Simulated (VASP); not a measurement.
Set up this calculation in VASP 6.6.1, as the native input.

- Task: single point
- Functional: PBEsol
- Dispersion: D4
- Potentials or basis: VASP PAW PBE potentials, release 64 (Se, W_sv, S)
- Cutoff: 400 eV
- k mesh: 12 × 12 × 1
- Occupations: gaussian, width 0.04 eV
- Spin: no spin polarisation
- Dipole correction: yes
- Further INCAR settings: ALGO = Normal; EDIFF = 1e-06; NBANDS = 20; NELMDL = -8

The structure of WSeS lies in POSCAR:

```
WSeS
1.0
    3.2196941281      0.0000000000      0.0000000000
   -1.6098470640      2.7883369073      0.0000000000
    0.0000000000      0.0000000000     24.7600000000
Se W S
1 1 1
Direct
    0.3333333333      0.6666666667      0.5629139754
    0.6666666667      0.3333333333      0.6315786969
    0.3333333333      0.6666666667      0.6932085035
```

These files were run (other wordings do the same):

INCAR

```
PREC = Accurate
ENCUT = 400
EDIFF = 1E-6
ISMEAR = 0
SIGMA = 0.04
LREAL = F
LASPH = T
NELM = 120
ALGO = Normal
ISIF = 2
LWAVE = F
LCHARG = F
LDIPOL = T
IDIPOL = 3
DIPOL = 0.5 0.5 0.629
GGA = PS
IVDW = 13
NBANDS = 20
GGA_COMPAT = F
NELMDL = -8
```

KPOINTS

```
Automatic mesh
0
Gamma
  12 12 1
```

Potentials or basis: VASP PAW PBE potentials, release 64 (Se, W_sv, S).

The run is started by

```console
$ cat potpaw_PBE.64/Se/POTCAR potpaw_PBE.64/W_sv/POTCAR potpaw_PBE.64/S/POTCAR > POTCAR
$ mpirun -np 1 vasp_std > vasp.out
```

It gave:

```yaml
Largest_force: 0.042 eV/Å
Band_gap_on_the_k_mesh: 1.77 eV
Dispersion_energy_per_atom: -0.182 eV
```

Caveat: the PAW data sets were made with another functional, which shifts forces and pressure a little; spin-orbit coupling is left out, which moves the levels of the heavy elements.

Wall time 110 s on 1 thread of Intel Xeon 8481C, with other jobs on the host, peak memory 0.32 GiB.
